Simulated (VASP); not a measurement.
# Cs in VASP: further runs

The runs below take Cs through single point, with PBE.

All numbers are computed with VASP 6.6.1; they aren't measurements. Logs are shortened: lines on timing, memory, paths and dates and some standing lists are left out, and cuts for length are marked.

### 1 The cell of the first run

The cell holds a slab with vacuum, 5 atoms: a = 5.330 Å, b = 5.330 Å, c = 24.407 Å, α = 90.00°, β = 90.00°, γ = 109.47°.

### 2 Single point, PBE

Contents of INCAR:

```
SYSTEM = Cs
PREC = Accurate ; ENCUT = 520
EDIFF = 1E-6 ; ISMEAR = -1
SIGMA = 0.08 ; LREAL = .FALSE.
LASPH = .TRUE. ; NELM = 60
ALGO = Normal ; ISIF = 2
LWAVE = .FALSE. ; LCHARG = .FALSE.
LDIPOL = .TRUE. ; IDIPOL = 3
DIPOL = 0.5 0.5 0.500 ; GGA = PE
NBANDS = 30
```

Contents of KPOINTS:

```
regular mesh
0
G
  7 7 1
  0 0 0
```

Contents of POSCAR:

```
Cs
1.0
    5.3297906112      0.0000000000      0.0000000000
   -1.7765968704      5.0249747780      0.0000000000
    0.0000000000      0.0000000000     24.4070000000
Cs
5
Direct
    0.0000000000      0.0000000000      0.1434010073
    0.5000000000      0.5000000000      0.3217005031
    0.0000000000      0.0000000000      0.5000000000
    0.5000000000      0.5000000000      0.6782994969
    0.0000000000      0.0000000000      0.8565989927
```

Potentials or basis: VASP PAW PBE potentials, release 64 (Cs_sv).

The run is started by

```console
cat potpaw_PBE.64/Cs_sv/POTCAR > POTCAR
mpirun -np 1 vasp_std > vasp.out
```

OUTCAR:

```text
SYSTEM = Cs
   PREC = Accurate
   ENCUT = 520
   EDIFF = 1E-6
   ISMEAR = -1
   LREAL = .FALSE.
   LASPH = .TRUE.
   NELM = 60
   ISIF = 2
   GGA = PE

 ion  position               nearest neighbor table
   1  0.000  0.000  0.143-
   2  0.500  0.500  0.322-
   3  0.000  0.000  0.500-
   4  0.500  0.500  0.678-
   5  0.000  0.000  0.857-

  LATTYP: Found a base centered orthorhombic cell.
 ALAT       =     6.1543120882
 B/A-ratio  =     1.4142135624
 C/A-ratio  =     3.9658372293

  Lattice vectors:

 A1 = (   5.3297906112,   0.0000000000,   0.0000000000)
 A2 = (  -1.7765968704,   5.0249747780,   0.0000000000)
 A3 = (   0.0000000000,   0.0000000000,  24.4070000000)

Analysis of symmetry for initial positions (statically):
=====================================================================
 Subroutine PRICEL returns:
 Original cell was already a primitive cell.

 Routine SETGRP: Setting up the symmetry group for a
 base centered orthorhombic supercell.

 Subroutine GETGRP returns: Found  8 space group operations
 (whereof  8 operations were pure point group operations)
 out of a pool of  8 trial point group operations.

The static configuration has the point symmetry D_2h.

Analysis of symmetry for dynamics (positions and initial velocities):
=====================================================================
 Subroutine PRICEL returns:
 Original cell was already a primitive cell.

 Routine SETGRP: Setting up the symmetry group for a
 base centered orthorhombic supercell.

 Subroutine GETGRP returns: Found  8 space group operations
 (whereof  8 operations were pure point group operations)
 out of a pool of  8 trial point group operations.

The dynamic configuration has the point symmetry D_2h.

 Subroutine INISYM returns: Found  8 space group operations
 (whereof  8 operations are pure point group operations),
 and found     1 'primitive' translations

----------------------------------------------------------------------------------------

                                     Primitive cell

  volume of cell :     653.6698

  direct lattice vectors                    reciprocal lattice vectors
     5.329790611  0.000000000  0.000000000     0.187624632  0.066335325  0.000000000
    -1.776596870  5.024974778  0.000000000     0.000000000  0.199005974  0.000000000
     0.000000000  0.000000000 24.407000000     0.000000000  0.000000000  0.040971852

  length of vectors
     5.329790611  5.329790611 24.407000000     0.199005974  0.199005974  0.040971852

  position of ions in fractional coordinates (direct lattice)
     0.000000000  0.000000000  0.143401007
     0.500000000  0.500000000  0.321700503
     0.000000000  0.000000000  0.500000000
     0.500000000  0.500000000  0.678299497
     0.000000000  0.000000000  0.856598993

  ion indices of the primitive-cell ions
   primitive index   ion index
                 1           1
                 2           2
                 3           3
                 4           4
                 5           5

----------------------------------------------------------------------------------------

 KPOINTS: regular mesh

Automatic generation of k-mesh.
 Grid dimensions read from file:
 generate k-points for:    7    7    1

 Generating k-lattice:

  Cartesian coordinates                     Fractional coordinates (reciprocal lattice)
     0.026803519  0.009476475  0.000000000     0.142857143  0.000000000  0.000000000
     0.000000000  0.028429425  0.000000000     0.000000000  0.142857143  0.000000000
     0.000000000  0.000000000  0.040971852     0.000000000  0.000000000  1.000000000

  Length of vectors
     0.028429425  0.028429425  0.040971852

  Shift w.r.t. Gamma in fractional coordinates (k-lattice)
     0.000000000  0.000000000  0.000000000

 Subroutine IBZKPT returns following result:
 ===========================================

 Found     16 irreducible k-points:

 Following reciprocal coordinates:
            Coordinates               Weight
  0.000000  0.000000  0.000000      1.000000
  0.142857  0.000000  0.000000      4.000000
  0.285714  0.000000  0.000000      4.000000
  0.428571  0.000000  0.000000      4.000000
  0.142857  0.142857  0.000000      2.000000
  0.285714  0.142857  0.000000      4.000000
[... 8 lines left out ...]
  0.428571  0.428571  0.000000      2.000000
 -0.428571  0.428571  0.000000      2.000000
   k-points           NKPTS =     16   k-points in BZ     NKDIM =     16   number of bands    NBANDS=     30
   number of dos      NEDOS =    301   number of ions     NIONS =      5
   total plane-waves  NPLWV = 307200
   dimension x,y,z NGX =    40 NGY =   40 NGZ =  192
   dimension x,y,z NGXF=    80 NGYF=   80 NGZF=  384
   ions per type =               5
   NGX,Y,Z   is equivalent  to a cutoff of  12.48, 12.48, 13.08 a.u.
   NGXF,Y,Z  is equivalent  to a cutoff of  24.95, 24.95, 26.16 a.u.
 SYSTEM =  Cs
   PREC   = accura    normal or accurate (medium, high low for compatibility)
   ISTART =      0    job   : 0-new  1-cont  2-samecut
   ICHARG =      2    charge: 1-file 2-atom 10-const
   ISPIN  =      1    spin polarized calculation?
   LNONCOLLINEAR =      F non collinear calculations
   LSORBIT =      F    spin-orbit coupling
   LASPH  =      T    aspherical Exc in radial PAW
   ENCUT  =  520.0 eV  38.22 Ry    6.18 a.u.   9.91  9.91 45.38*2*pi/ulx,y,z
   NELM   =     60;   NELMIN=  2; NELMDL= -5     # of ELM steps
   EDIFF  = 0.1E-05   stopping-criterion for ELM
   LREAL  =      F    real-space projection
[... 7 lines left out ...]
   TEBEG  =    0.0;   TEEND  =   0.0 temperature during run
   PSTRESS=    0.0 pullay stress
   NELECT =      45.0000    total number of electrons
   NUPDOWN=      -1.0000    fix difference up-down
   EMIN   =  10.00;   EMAX   =-10.00  energy-range for DOS
   EFERMI =   0.00;   METHOD = LEGACY
   ISMEAR =    -1;   SIGMA  =   0.08  broadening in eV -4-tet -1-fermi 0-gaus
   EFERMI_NEDOS =   21; number of points for ismear=-14 and -15
   IALGO  =     38    algorithm
   IMIX   =      4    mixing-type and parameters
     AMIX     =   0.40;   BMIX     =  1.00
     AMIX_MAG =   1.60;   BMIX_MAG =  1.00
  volume/ion in A,a.u.               =     130.73       882.24
  Fermi-wavevector in a.u.,A,eV,Ry     =   0.670954  1.267920  6.125064  0.450180
  Thomas-Fermi vector in A             =   1.746628
   LORBIT       =      0    0 simple, 1 ext, 2 COOP (PROOUT), +10 PAW based schemes
   GGA     = PE    functional components
   LHFCALC =     F    Hartree Fock is set to
   AEXX    =    0.0000 exact exchange contribution
   IVDW    =     0    specifies the selected vdW correction
   LEPSILON=     F    determine dielectric tensor
   LRPA    =     F    only Hartree local field effects (RPA)
 non-spin polarized calculation
  energy-cutoff  :      520.00
  volume of cell :      653.67
 maximum number of plane-waves:     17662
   NGX = 19   NGY = 19   NGZ = 91

 dipolmoment           0.000000      0.000000     -0.000000 electrons x Angstroem

 number of electron      45.0000001 magnetization

 dipolmoment           0.000000      0.000000      0.000000 electrons x Angstroem

 Free energy of the ion-electron system (eV)
  ---------------------------------------------------
  ext. energy  EPLUGINS =         0.00000000
  ---------------------------------------------------
  free energy    TOTEN  =        -4.16005840 eV

  energy without entropy =       -4.02810088  energy(sigma->0) =       -4.09407964

 E-fermi :   0.1658     XC(G=0):  -5.0424

 val. band max:        0.1226413308   @ k =   0.4286   0.0000   0.0000
 cond. band min:       0.1903434643   @ k =   0.4286   0.1429   0.0000
 fundamental gap:      0.0677021336
 Fermi energy:         0.1657894524

 k-point     1 :       0.0000    0.0000    0.0000
  band No.  band energies     occupation
      1     -23.8555      2.00000
      2     -23.8555      2.00000
      3     -23.6914      2.00000
      4     -23.6783      2.00000
      5     -23.6779      2.00000
      6     -10.6777      2.00000
[... 22 lines left out ...]
     29       1.8433      0.00000
     30       1.9438      0.00000

 k-point     2 :       0.1429    0.0000    0.0000
  band No.  band energies     occupation
      1     -23.8549      2.00000
      2     -23.8549      2.00000
      3     -23.6908      2.00000
      4     -23.6777      2.00000
      5     -23.6774      2.00000
      6     -10.6752      2.00000
[... 22 lines left out ...]
     29       1.7577      0.00000
     30       1.7935      0.00000

 k-point     3 :       0.2857    0.0000    0.0000
  band No.  band energies     occupation
      1     -23.8536      2.00000
      2     -23.8536      2.00000
      3     -23.6893      2.00000
      4     -23.6764      2.00000
      5     -23.6762      2.00000
      6     -10.6701      2.00000
[... 22 lines left out ...]
     29       1.3868      0.00000
     30       1.4990      0.00000

 k-point     4 :       0.4286    0.0000    0.0000
  band No.  band energies     occupation
      1     -23.8525      2.00000
      2     -23.8525      2.00000
      3     -23.6881      2.00000
      4     -23.6753      2.00000
      5     -23.6753      2.00000
      6     -10.6963      2.00000
[... 22 lines left out ...]
     29       1.3182      0.00000
     30       1.4129      0.00000

 k-point     5 :       0.1429    0.1429    0.0000
  band No.  band energies     occupation
      1     -23.8543      2.00000
      2     -23.8542      2.00000
      3     -23.6899      2.00000
      4     -23.6770      2.00000
      5     -23.6769      2.00000
      6     -10.6720      2.00000
[... 22 lines left out ...]
     29       1.5578      0.00000
     30       1.7099      0.00000
[... 262 lines left out ...]
     29       1.3246      0.00000
     30       1.4204      0.00000

 k-point    14 :      -0.2857    0.2857    0.0000
  band No.  band energies     occupation
      1     -23.8521      2.00000
      2     -23.8521      2.00000
      3     -23.6879      2.00000
      4     -23.6749      2.00000
      5     -23.6746      2.00000
      6     -10.6669      2.00000
[... 22 lines left out ...]
     29       1.6064      0.00000
     30       1.7420      0.00000

 k-point    15 :       0.4286    0.4286    0.0000
  band No.  band energies     occupation
      1     -23.8502      2.00000
      2     -23.8501      2.00000
      3     -23.6858      2.00000
      4     -23.6729      2.00000
      5     -23.6727      2.00000
      6     -10.7029      2.00000
[... 22 lines left out ...]
     29       1.0080      0.00005
     30       1.3315      0.00000

 k-point    16 :      -0.4286    0.4286    0.0000
  band No.  band energies     occupation
      1     -23.8502      2.00000
      2     -23.8502      2.00000
      3     -23.6860      2.00000
      4     -23.6730      2.00000
      5     -23.6727      2.00000
      6     -10.7033      2.00000
[... 22 lines left out ...]
     29       1.1405      0.00001
     30       1.2885      0.00000

------------------------ aborting loop because EDIFF is reached ----------------------------------------

 vacuum level on the upper side and lower side of the slab       (xc-potential included)        -2.652        -2.652

  FORCE on cell =-STRESS in cart. coord.  units (eV):
  Direction    XX          YY          ZZ          XY          YZ          ZX
  --------------------------------------------------------------------------------------
  -------------------------------------------------------------------------------------
  Total       -0.1180929     -0.1831937     -0.2908649     -0.0920664      0.0000000      0.0000000
  in kB       -0.2894515     -0.4490168     -0.7129245     -0.2256594      0.0000000      0.0000000
  external PRESSURE =      -0.4837976 kB  Pullay stress =       0.0000000 kB

 VOLUME and BASIS-vectors are now :
 -----------------------------------------------------------------------------
  energy-cutoff  :      520.00
  volume of cell :      653.67
      direct lattice vectors                 reciprocal lattice vectors
     5.329790611  0.000000000  0.000000000     0.187624632  0.066335325  0.000000000
    -1.776596870  5.024974778  0.000000000     0.000000000  0.199005974  0.000000000
     0.000000000  0.000000000 24.407000000     0.000000000  0.000000000  0.040971852

 POSITION                                       TOTAL-FORCE (eV/Angst)
 -----------------------------------------------------------------------------------
      0.00000      0.00000      3.49999         0.000000     -0.000000     -0.038504
      1.77660      2.51249      7.85174         0.000000     -0.000000     -0.004899
      0.00000      0.00000     12.20350         0.000000      0.000000      0.000000
      1.77660      2.51249     16.55526        -0.000000      0.000000      0.004899
      0.00000      0.00000     20.90701        -0.000000      0.000000      0.038504
 -----------------------------------------------------------------------------------
    total drift:                                0.000000      0.000000      0.000000

  FREE ENERGIE OF THE ION-ELECTRON SYSTEM (eV)
  ---------------------------------------------------
  free  energy   TOTEN  =        -4.1600583958 eV

  energy  without entropy=       -4.0281008799  energy(sigma->0) =       -4.09407964

 vacuum level on the upper side and lower side of the slab        -0.194        -0.194
```

It took 8.9 min on 1 thread of Intel Xeon 6975P-C (Granite Rapids), shared host; peak memory 0.74 GiB.

Results:

* Free energy: -4.1601 eV
* Largest force: 0.039 eV/Å
* Band gap on the k mesh: zero (an odd number of electrons rules out a gap without spin polarisation)

Forces in eV/Å, atoms in the order of the input:
```
Cs   0.000  0.000 -0.039
Cs   0.000  0.000 -0.005
Cs   0.000  0.000  0.000
Cs   0.000  0.000  0.005
Cs   0.000  0.000  0.039
```

Levels at points of the mesh, in eV from the Fermi level:
| k point | band 19 | band 20 | band 21 | band 22 | band 23 | band 24 | band 25 | band 26 | band 27 | band 28 |
| --- | --- | --- | --- | --- | --- | --- | --- | --- | --- | --- |
| (0.00, 0.00, 0.00) | -10.59 | -10.59 | -1.60 | -1.34 | -1.11 | -0.49 | -0.25 | 0.59 | 1.05 | 1.60 |

Caveat: spin-orbit coupling is left out, which moves the levels of the heavy elements.

### 3 Single point, PBE

Contents of INCAR:

```
PREC     = Accurate       # precision mode
ENCUT    = 520            # plane-wave cutoff, eV
EDIFF    = 1E-6           # SCF threshold, eV
ISMEAR   = -1             # smearing method
SIGMA    = 0.08           # smearing width, eV
LREAL    = False          # projectors in reciprocal space
LASPH    = True           # aspherical terms in the spheres
NELM     = 100            # most SCF steps
ALGO     = Normal         # electronic algorithm
ISIF     = 2              # what is computed and relaxed
LWAVE    = False          # write WAVECAR
LCHARG   = False          # write CHGCAR
LDIPOL   = True         
IDIPOL   = 3            
DIPOL    = 0.5 0.5 0.500
GGA      = PE             # functional
NBANDS   = 30             # bands
```

Contents of KPOINTS:

```
regular mesh
0
Gamma
  7 7 1
```

POSCAR is that of step 2.

Potentials or basis: VASP PAW PBE potentials, release 64 (Cs_sv).

The run is started by

```console
cat potpaw_PBE.64/Cs_sv/POTCAR > POTCAR
mpirun -np 1 vasp_std > vasp.out
```

Wall time 7.4 min (1 thread of Intel Xeon 6975P-C (Granite Rapids), shared host); peak memory 0.74 GiB.

Results (log left out):

| Property | Result |
| --- | --- |
| Free energy | -4.1601 eV |
| Largest force | 0.039 eV/Å |
| Band gap on the k mesh | zero (an odd number of electrons rules out a gap without spin polarisation) |

Forces on the atoms (eV/Å):
```
Cs   0.000  0.000 -0.039
Cs   0.000  0.000 -0.005
Cs   0.000  0.000  0.000
Cs   0.000  0.000  0.005
Cs   0.000  0.000  0.039
```

Levels at points of the mesh, in eV from the Fermi level:
| k point | band 20 | band 21 | band 22 | band 23 | band 24 | band 25 | band 26 | band 27 |
| --- | --- | --- | --- | --- | --- | --- | --- | --- |
| (0.00, 0.00, 0.00) | -10.59 | -1.60 | -1.34 | -1.11 | -0.49 | -0.25 | 0.59 | 1.05 |

Caveat: spin-orbit coupling is left out, which moves the levels of the heavy elements.

The gap in the log of VASP goes by the Fermi energy; the results here count the filled bands.